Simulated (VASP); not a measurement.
# PdAu3 (Pm-3m) in VASP: a series of runs

The runs below take PdAu3 through relaxation of cell and atoms, single point, with LDA.

Everything below comes from runs of VASP 6.6.1. Logs are shortened: lines on timing, memory, paths and dates and some standing lists are left out, and cuts for length are marked.

### Step 1. The cell of the first run

It takes space group Pm-3m (No. 221, cubic). Conventional cell: a = 3.990 Å, b = 3.990 Å, c = 3.990 Å, α = 90.00°, β = 90.00°, γ = 90.00°. Within 3.7 Å of Pd (site symmetry m-3m) lie 12 Au at 2.82 Å. Au (site symmetry 4/mmm) has 4 Pd at 2.82 Å and 8 Au at 2.82 Å within 3.7 Å.

### Step 2. Relaxation of cell and atoms, LDA

INCAR reads:

```
  PREC = Accurate
  ENCUT = 500
  EDIFF = 1E-7
  ISMEAR = 1
  SIGMA = 0.1
  LREAL = False
  LASPH = True
  NELM = 120
  ALGO = Normal
  ISIF = 3
  LWAVE = False
  LCHARG = False
  IBRION = 2
  NSW = 80
  EDIFFG = -0.01
  GGA_COMPAT = False
  NELMIN = 4
```

KPOINTS reads:

```
Automatic mesh
0
Gamma
  5 5 5
```

POSCAR reads:

```
PdAu3
1.0
    3.9900095230      0.0000000000      0.0000000000
    0.0000000000      3.9900095230      0.0000000000
    0.0000000000      0.0000000000      3.9900095230
Pd Au
1 3
Direct
    0.0000000000      0.0000000000      0.0000000000
    0.0000000000      0.5000000000      0.5000000000
    0.5000000000      0.0000000000      0.5000000000
    0.5000000000      0.5000000000      0.0000000000
```

Potentials or basis: VASP PAW LDA potentials, release 64 (Pd, Au).

Launch:

```sh
$ cat potpaw_LDA.64/Pd/POTCAR potpaw_LDA.64/Au/POTCAR > POTCAR
$ mpirun -np 1 vasp_std > vasp.out
```

OUTCAR:

```text
PREC = Accurate
   ENCUT = 500
   EDIFF = 1E-7
   ISMEAR = 1
   LREAL = False
   LASPH = True
   NELM = 120
   ISIF = 3
   IBRION = 2
   NSW = 80
   EDIFFG = -0.01
   NELMIN = 4

 ion  position               nearest neighbor table
   1  0.000  0.000  0.000-   2 2.82   3 2.82   4 2.82   2 2.82   3 2.82   2 2.82   4 2.82   2 2.82
                             3 2.82   4 2.82   3 2.82   4 2.82
   2  0.000  0.500  0.500-   1 2.82   3 2.82   4 2.82   1 2.82   4 2.82   1 2.82   3 2.82   1 2.82
                             3 2.82   4 2.82   4 2.82   3 2.82
   3  0.500  0.000  0.500-   1 2.82   2 2.82   4 2.82   1 2.82   4 2.82   2 2.82   4 2.82   4 2.82
                             1 2.82   2 2.82   1 2.82   2 2.82
   4  0.500  0.500  0.000-   1 2.82   2 2.82   3 2.82   2 2.82   3 2.82   1 2.82   3 2.82   3 2.82
                             1 2.82   2 2.82   2 2.82   1 2.82

  LATTYP: Found a simple cubic cell.
 ALAT       =     3.9900095230

  Lattice vectors:

 A1 = (   3.9900095230,   0.0000000000,   0.0000000000)
 A2 = (   0.0000000000,   3.9900095230,   0.0000000000)
 A3 = (   0.0000000000,   0.0000000000,   3.9900095230)

Analysis of symmetry for initial positions (statically):
=====================================================================
 Subroutine PRICEL returns:
 Original cell was already a primitive cell.

 Routine SETGRP: Setting up the symmetry group for a
 simple cubic supercell.

 Subroutine GETGRP returns: Found 48 space group operations
 (whereof 48 operations were pure point group operations)
 out of a pool of 48 trial point group operations.

The static configuration has the point symmetry O_h .

Analysis of symmetry for dynamics (positions and initial velocities):
=====================================================================
 Subroutine PRICEL returns:
 Original cell was already a primitive cell.

 Routine SETGRP: Setting up the symmetry group for a
 simple cubic supercell.

 Subroutine GETGRP returns: Found 48 space group operations
 (whereof 48 operations were pure point group operations)
 out of a pool of 48 trial point group operations.

The dynamic configuration has the point symmetry O_h .

 Subroutine INISYM returns: Found 48 space group operations
 (whereof 48 operations are pure point group operations),
 and found     1 'primitive' translations

----------------------------------------------------------------------------------------

                                     Primitive cell

  volume of cell :      63.5217

  direct lattice vectors                    reciprocal lattice vectors
     3.990009523  0.000000000  0.000000000     0.250625968  0.000000000  0.000000000
     0.000000000  3.990009523  0.000000000     0.000000000  0.250625968  0.000000000
     0.000000000  0.000000000  3.990009523     0.000000000  0.000000000  0.250625968

  length of vectors
     3.990009523  3.990009523  3.990009523     0.250625968  0.250625968  0.250625968

  position of ions in fractional coordinates (direct lattice)
     0.000000000  0.000000000  0.000000000
     0.000000000  0.500000000  0.500000000
     0.500000000  0.000000000  0.500000000
     0.500000000  0.500000000  0.000000000

  ion indices of the primitive-cell ions
   primitive index   ion index
                 1           1
                 2           2
                 3           3
                 4           4

----------------------------------------------------------------------------------------

 KPOINTS: Automatic mesh

Automatic generation of k-mesh.
 Grid dimensions read from file:
 generate k-points for:    5    5    5

 Generating k-lattice:

  Cartesian coordinates                     Fractional coordinates (reciprocal lattice)
     0.050125194  0.000000000  0.000000000     0.200000000  0.000000000  0.000000000
     0.000000000  0.050125194  0.000000000     0.000000000  0.200000000  0.000000000
     0.000000000  0.000000000  0.050125194     0.000000000  0.000000000  0.200000000

  Length of vectors
     0.050125194  0.050125194  0.050125194

  Shift w.r.t. Gamma in fractional coordinates (k-lattice)
     0.000000000  0.000000000  0.000000000

 Subroutine IBZKPT returns following result:
 ===========================================

 Found     10 irreducible k-points:

 Following reciprocal coordinates:
            Coordinates               Weight
  0.000000  0.000000  0.000000      1.000000
  0.200000  0.000000  0.000000      6.000000
  0.400000  0.000000  0.000000      6.000000
  0.200000  0.200000  0.000000     12.000000
  0.400000  0.200000  0.000000     24.000000
  0.400000  0.400000  0.000000     12.000000
  0.200000  0.200000  0.200000      8.000000
  0.400000  0.200000  0.200000     24.000000
  0.400000  0.400000  0.200000     24.000000
  0.400000  0.400000  0.400000      8.000000
   k-points           NKPTS =     10   k-points in BZ     NKDIM =     10   number of bands    NBANDS=     25
   number of dos      NEDOS =    301   number of ions     NIONS =      4
   total plane-waves  NPLWV =  27000
   dimension x,y,z NGX =    30 NGY =   30 NGZ =   30
   dimension x,y,z NGXF=    60 NGYF=   60 NGZF=   60
   ions per type =               1   3
   NGX,Y,Z   is equivalent  to a cutoff of  12.50, 12.50, 12.50 a.u.
   NGXF,Y,Z  is equivalent  to a cutoff of  25.00, 25.00, 25.00 a.u.
 SYSTEM =  unknown system
   PREC   = accura    normal or accurate (medium, high low for compatibility)
   ISTART =      0    job   : 0-new  1-cont  2-samecut
   ICHARG =      2    charge: 1-file 2-atom 10-const
   ISPIN  =      1    spin polarized calculation?
   LNONCOLLINEAR =      F non collinear calculations
   LSORBIT =      F    spin-orbit coupling
   LASPH  =      T    aspherical Exc in radial PAW
   ENCUT  =  500.0 eV  36.75 Ry    6.06 a.u.   7.27  7.27  7.27*2*pi/ulx,y,z
   NELM   =    120;   NELMIN=  4; NELMDL= -5     # of ELM steps
   EDIFF  = 0.1E-06   stopping-criterion for ELM
   LREAL  =      F    real-space projection
   EDIFFG = -.1E-01   stopping-criterion for IOM
   NSW    =     80    number of steps for IOM
   IBRION =      2    ionic relax: 0-MD 1-quasi-New 2-CG
   NFREE  =      1    steps in history (QN), initial steepest desc. (CG)
   ISIF   =      3    stress and relaxation
   ISYM   =      2    0-nonsym 1-usesym 2-fastsym
   POTIM  = 0.5000    time-step for ionic-motion
   TEBEG  =    0.0;   TEEND  =   0.0 temperature during run
   PSTRESS=    0.0 pullay stress
   NELECT =      43.0000    total number of electrons
   NUPDOWN=      -1.0000    fix difference up-down
   EMIN   =  10.00;   EMAX   =-10.00  energy-range for DOS
   EFERMI =   0.00;   METHOD = LEGACY
   ISMEAR =     1;   SIGMA  =   0.10  broadening in eV -4-tet -1-fermi 0-gaus
   EFERMI_NEDOS =   21; number of points for ismear=-14 and -15
   IALGO  =     38    algorithm
   IMIX   =      4    mixing-type and parameters
     AMIX     =   0.40;   BMIX     =  1.00
     AMIX_MAG =   1.60;   BMIX_MAG =  1.00
  volume/ion in A,a.u.               =      15.88       107.17
  Fermi-wavevector in a.u.,A,eV,Ry     =   1.437442  2.716372 28.112902  2.066240
  Thomas-Fermi vector in A             =   2.556519
   LORBIT       =      0    0 simple, 1 ext, 2 COOP (PROOUT), +10 PAW based schemes
   GGA     = CA    functional components
   LHFCALC =     F    Hartree Fock is set to
   AEXX    =    0.0000 exact exchange contribution
   IVDW    =     0    specifies the selected vdW correction
   LEPSILON=     F    determine dielectric tensor
   LRPA    =     F    only Hartree local field effects (RPA)
 conjugate gradient relaxation of ions
 non-spin polarized calculation
 Methfessel and Paxton  Order N= 1 SIGMA  =   0.10
  energy-cutoff  :      500.00
  volume of cell :       63.52
 maximum number of plane-waves:      1628
 NGX is ok and might be reduce to    30

--------------------------------------- Ionic step        1  -------------------------------------------

 number of electron      43.0000000 magnetization

 Free energy of the ion-electron system (eV)
  ---------------------------------------------------
  ext. energy  EPLUGINS =         0.00000000
  ---------------------------------------------------
  free energy    TOTEN  =       -20.20446450 eV

  energy without entropy =      -20.20472341  energy(sigma->0) =      -20.20455081

------------------------ aborting loop because EDIFF is reached ----------------------------------------

  FORCE on cell =-STRESS in cart. coord.  units (eV):
  Direction    XX          YY          ZZ          XY          YZ          ZX
  --------------------------------------------------------------------------------------
  -------------------------------------------------------------------------------------
  Total        0.2269136      0.2269136      0.2269136     -0.0000000     -0.0000000     -0.0000000
  in kB        5.7233375      5.7233375      5.7233375     -0.0000000     -0.0000000     -0.0000000
  external PRESSURE =       5.7233375 kB  Pullay stress =       0.0000000 kB
[... 23 lines left out ...]
  energy  without entropy=      -20.2047234094  energy(sigma->0) =      -20.20455081

--------------------------------------- Ionic step        2  -------------------------------------------

 number of electron      43.0000000 magnetization

 E-fermi :   9.9356     XC(G=0): -13.2623

 val. band max:        9.3143306049   @ k =   0.0000   0.0000   0.0000
 cond. band min:       9.9630631760   @ k =   0.4000   0.4000   0.0000
 fundamental gap:      0.6487325711
 Fermi energy:         9.9355679191

 k-point     1 :       0.0000    0.0000    0.0000
  band No.  band energies     occupation
      1       0.0774      2.00000
      2       2.5406      2.00000
      3       2.9603      2.00000
      4       2.9603      2.00000
      5       3.0584      2.00000
      6       3.0584      2.00000
[... 304 lines left out ...]
  energy  without entropy=      -20.2038329798  energy(sigma->0) =      -20.20368313

--------------------------------------- Ionic step        3  -------------------------------------------

 number of electron      43.0000000 magnetization

 Free energy of the ion-electron system (eV)
  ---------------------------------------------------
  ext. energy  EPLUGINS =         0.00000000
  ---------------------------------------------------
  free energy    TOTEN  =       -20.20478191 eV

  energy without entropy =      -20.20503142  energy(sigma->0) =      -20.20486508

 E-fermi :  10.0386     XC(G=0): -13.2941

 val. band max:        9.4096242931   @ k =   0.0000   0.0000   0.0000
 cond. band min:      10.0659094897   @ k =   0.4000   0.4000   0.0000
 fundamental gap:      0.6562851966
 Fermi energy:        10.0385817094

 k-point     1 :       0.0000    0.0000    0.0000
  band No.  band energies     occupation
      1       0.1159      2.00000
      2       2.5825      2.00000
      3       3.0044      2.00000
      4       3.0044      2.00000
      5       3.1043      2.00000
      6       3.1043      2.00000
[... 300 lines left out ...]
  FREE ENERGIE OF THE ION-ELECTRON SYSTEM (eV)
  ---------------------------------------------------
  free  energy   TOTEN  =       -20.2047819057 eV

  energy  without entropy=      -20.2050314225  energy(sigma->0) =      -20.20486508

 reached required accuracy - stopping structural energy minimisation
```

It took 24 s on 1 thread of Intel Xeon 8481C, shared host; peak memory 0.16 GiB.

Results:

```
Free energy                           : -20.2048 eV
Relaxed volume                        : 15.92 Å³/atom
Relaxed cell                          : a = 3.994 Å, b = 3.994 Å, c = 3.994 Å, α = 90.00°, β = 90.00°, γ = 90.00°
Space group after relaxing (to 0.1 Å) : Pm-3m (No. 221)
Energy gained by relaxing             : 0.1 meV/atom
Ionic steps                           : 3
Pressure after relaxing               : 0.0 GPa
Band gap on the k mesh                : zero (an odd number of electrons rules out a gap without spin polarisation)
```

The path:
```
step  energy change (eV)  largest force (eV/Å)  pressure (GPa)  volume (Å³)
   1              0.0000                0.0000            0.57        63.52
   2              0.0009                0.0000           -1.08        64.04
   3             -0.0003                0.0000            0.00        63.70
```

Final structure:
```
Pd Au
1.0
     3.99373    0.00000    0.00000
     0.00000    3.99373    0.00000
     0.00000    0.00000    3.99373
Pd Au
1 3
Direct
  0.00000 0.00000 0.00000
  0.00000 0.50000 0.50000
  0.50000 0.00000 0.50000
  0.50000 0.50000 0.00000
```

Caveat: spin-orbit coupling is left out, which moves the levels of the heavy elements.

### Step 3. Single point, LDA

INCAR reads:

```
SYSTEM = PdAu3
ALGO = Normal
EDIFF = 1E-6
ENCUT = 500
GGA_COMPAT = .False.
ISIF = 2
ISMEAR = 1
LASPH = .True.
LCHARG = .True.
LELF = .True.
LREAL = .False.
LVHAR = .True.
LWAVE = .False.
NBANDS = 30
NELM = 120
PREC = Accurate
SIGMA = 0.1
```

KPOINTS reads:

```
k-points
0
Gamma
  5 5 5
  0 0 0
```

POSCAR is that of step 2.

Potentials or basis: VASP PAW LDA potentials, release 64 (Pd, Au).

Launch:

```sh
$ cat potpaw_LDA.64/Pd/POTCAR potpaw_LDA.64/Au/POTCAR > POTCAR
$ mpirun -np 1 vasp_std > vasp.out
```

OUTCAR:

```text
SYSTEM = PdAu3
   EDIFF = 1E-6
   ENCUT = 500
   ISIF = 2
   ISMEAR = 1
   LASPH = .True.
   LREAL = .False.
   NELM = 120
   PREC = Accurate

 ion  position               nearest neighbor table
   1  0.000  0.000  0.000-   2 2.82   3 2.82   4 2.82   2 2.82   3 2.82   2 2.82   4 2.82   2 2.82
                             3 2.82   4 2.82   3 2.82   4 2.82
   2  0.000  0.500  0.500-   1 2.82   3 2.82   4 2.82   1 2.82   4 2.82   1 2.82   3 2.82   1 2.82
                             3 2.82   4 2.82   4 2.82   3 2.82
   3  0.500  0.000  0.500-   1 2.82   2 2.82   4 2.82   1 2.82   4 2.82   2 2.82   4 2.82   4 2.82
[... 518 lines left out ...]
  --------------------------------------------------------------------------------------
  -------------------------------------------------------------------------------------
  Total        0.2271323      0.2271323      0.2271323     -0.0000000     -0.0000000      0.0000000
  in kB        5.7288531      5.7288531      5.7288531     -0.0000000     -0.0000000      0.0000000
  external PRESSURE =       5.7288531 kB  Pullay stress =       0.0000000 kB

 VOLUME and BASIS-vectors are now :
 -----------------------------------------------------------------------------
  energy-cutoff  :      500.00
  volume of cell :       63.52
      direct lattice vectors                 reciprocal lattice vectors
     3.990009523  0.000000000  0.000000000     0.250625968  0.000000000  0.000000000
     0.000000000  3.990009523  0.000000000     0.000000000  0.250625968  0.000000000
     0.000000000  0.000000000  3.990009523     0.000000000  0.000000000  0.250625968

 POSITION                                       TOTAL-FORCE (eV/Angst)
 -----------------------------------------------------------------------------------
      0.00000      0.00000      0.00000         0.000000      0.000000      0.000000
      0.00000      1.99500      1.99500         0.000000      0.000000      0.000000
      1.99500      0.00000      1.99500         0.000000      0.000000      0.000000
      1.99500      1.99500      0.00000         0.000000      0.000000      0.000000
 -----------------------------------------------------------------------------------
    total drift:                                0.000000      0.000000     -0.000000

  FREE ENERGIE OF THE ION-ELECTRON SYSTEM (eV)
  ---------------------------------------------------
  free  energy   TOTEN  =       -20.2044648735 eV

  energy  without entropy=      -20.2047242823  energy(sigma->0) =      -20.20455134
```

OSZICAR:

```text
N       E                     dE             d eps       ncg     rms          rms(c)
DAV:   1     0.279651146947E+03    0.27965E+03   -0.21473E+04   600   0.134E+03
DAV:   2    -0.146219033294E+02   -0.29427E+03   -0.28037E+03   642   0.319E+02
DAV:   3    -0.218349871362E+02   -0.72131E+01   -0.71473E+01   672   0.518E+01
DAV:   4    -0.218906292862E+02   -0.55642E-01   -0.55630E-01   666   0.461E+00
DAV:   5    -0.218914422963E+02   -0.81301E-03   -0.81300E-03   684   0.585E-01    0.202E+01
DAV:   6    -0.204893934066E+02    0.14020E+01   -0.59502E+00   654   0.273E+01    0.146E+01
DAV:   7    -0.203580234759E+02    0.13137E+00   -0.39200E+00   654   0.146E+01    0.748E+00
DAV:   8    -0.202105094218E+02    0.14751E+00   -0.53990E-01   672   0.861E+00    0.344E+00
DAV:   9    -0.202066723462E+02    0.38371E-02   -0.27923E-02   662   0.114E+00    0.466E-01
DAV:  10    -0.202045151406E+02    0.21572E-02   -0.13607E-02   642   0.103E+00    0.981E-02
DAV:  11    -0.202044648320E+02    0.50309E-04   -0.59988E-04   678   0.235E-01    0.308E-02
DAV:  12    -0.202044648735E+02   -0.41531E-07   -0.86118E-06   672   0.240E-02
   1 F= -.20204465E+02 E0= -.20204551E+02  d E =0.259409E-03
```

Wall time 23 s (1 thread of Intel Xeon 8481C, shared host); peak memory 0.15 GiB.

What came out:

- Free energy: -20.2045 eV
- Pressure: 0.6 GPa
- Band gap on the k mesh: zero (an odd number of electrons rules out a gap without spin polarisation)

Levels at points of the mesh, in eV from the Fermi level:
| k point | band 19 | band 20 | band 21 | band 22 | band 23 | band 24 |
| --- | --- | --- | --- | --- | --- | --- |
| (0.00, 0.00, 0.00) | -0.63 | -0.63 | -0.63 | 1.26 | 1.26 | 1.26 |

Caveat: spin-orbit coupling is left out, which moves the levels of the heavy elements.

### Step 4. Relaxation of cell and atoms, LDA

This run uses another cell than the first one, of 16.85 Å³/atom.

INCAR reads:

```
  PREC = Accurate
  ENCUT = 500
  EDIFF = 1E-7
  ISMEAR = 1
  SIGMA = 0.1
  LREAL = False
  LASPH = True
  NELM = 120
  ALGO = Normal
  ISIF = 3
  LWAVE = False
  LCHARG = False
  IBRION = 2
  NSW = 80
  EDIFFG = -0.01
  GGA_COMPAT = False
  NELMIN = 4
```

KPOINTS reads:

```
Automatic mesh
0
Gamma
  5 5 5
```

POSCAR reads:

```
PdAu3
1.0
    4.0700000000      0.0000000000      0.0000000000
    0.0000000000      4.0700000000      0.0000000000
    0.0000000000      0.0000000000      4.0700000000
Pd Au
1 3
Direct
    0.0000000000      0.0000000000      0.0000000000
    0.0000000000      0.5000000000      0.5000000000
    0.5000000000      0.0000000000      0.5000000000
    0.5000000000      0.5000000000      0.0000000000
```

Launch:

```sh
$ cat potpaw_LDA.64/Pd/POTCAR potpaw_LDA.64/Au/POTCAR > POTCAR
$ mpirun -np 1 vasp_std > vasp.out
```

It took 46 s on 1 thread of Intel Xeon (Emerald Rapids), shared host; peak memory 0.16 GiB.

Results (log left out):

| Quantity | Value |
| --- | --- |
| Free energy | -20.2075 eV |
| Relaxed volume | 15.93 Å³/atom |
| Relaxed cell | a = 3.994 Å, b = 3.994 Å, c = 3.994 Å, α = 90.00°, β = 90.00°, γ = 90.00° |
| Space group after relaxing (to 0.1 Å) | Pm-3m (No. 221) |
| Energy gained by relaxing | 30.5 meV/atom |
| Ionic steps | 4 |
| Pressure after relaxing | -0.1 GPa |
| Band gap on the k mesh | zero (an odd number of electrons rules out a gap without spin polarisation) |

The path:
```tsv
step	energy change (eV)	largest force (eV/Å)	pressure (GPa)	volume (Å³)
1	0.0000	0.0000	-9.87	67.42
2	0.3092	0.0000	26.05	57.79
3	-0.1221	0.0000	-0.33	63.80
4	-0.1222	0.0000	-0.07	63.71
```

Final structure:
```xyz
4
Lattice="3.9940 0.0000 0.0000 0.0000 3.9940 0.0000 0.0000 0.0000 3.9940" Properties=species:S:1:pos:R:3 pbc="T T T"
Pd    0.0000    0.0000    0.0000
Au    0.0000    1.9970    1.9970
Au    1.9970    0.0000    1.9970
Au    1.9970    1.9970    0.0000
```

Levels at points of the mesh, in eV from the Fermi level:
```
           k point  band 17  band 18  band 19  band 20  band 21  band 22  band 23  band 24  band 25
(0.00, 0.00, 0.00)    -1.12    -1.12    -0.63    -0.63    -0.63     1.27     1.27     1.27     6.42
```

Caveat: spin-orbit coupling is left out, which moves the levels of the heavy elements.

### Step 5. Overview

```csv
task,cell,gap on the mesh (eV),pressure (GPa),relaxed volume (Å³/atom)
relaxation of cell and atoms,"relaxed from a = 3.990 Å, 4 atoms",none,0.0,15.92
single point,"a = 3.990 Å, 4 atoms",none,0.6,-
relaxation of cell and atoms,"relaxed from a = 4.070 Å, 4 atoms",none,-0.1,15.93
```

Alike in all rows: level LDA; potentials or basis VASP PAW LDA potentials, release 64 (Pd, Au); no spin polarisation; k mesh 5 × 5 × 5; cutoff (eV) 500; smearing methfessel-paxton 0.1 eV.

Caveats: spin-orbit coupling is left out, which moves the levels of the heavy elements.

Absolute energies hang on the potentials; compare differences alone.

The gap in the log of VASP goes by the Fermi energy; the results here count the filled bands.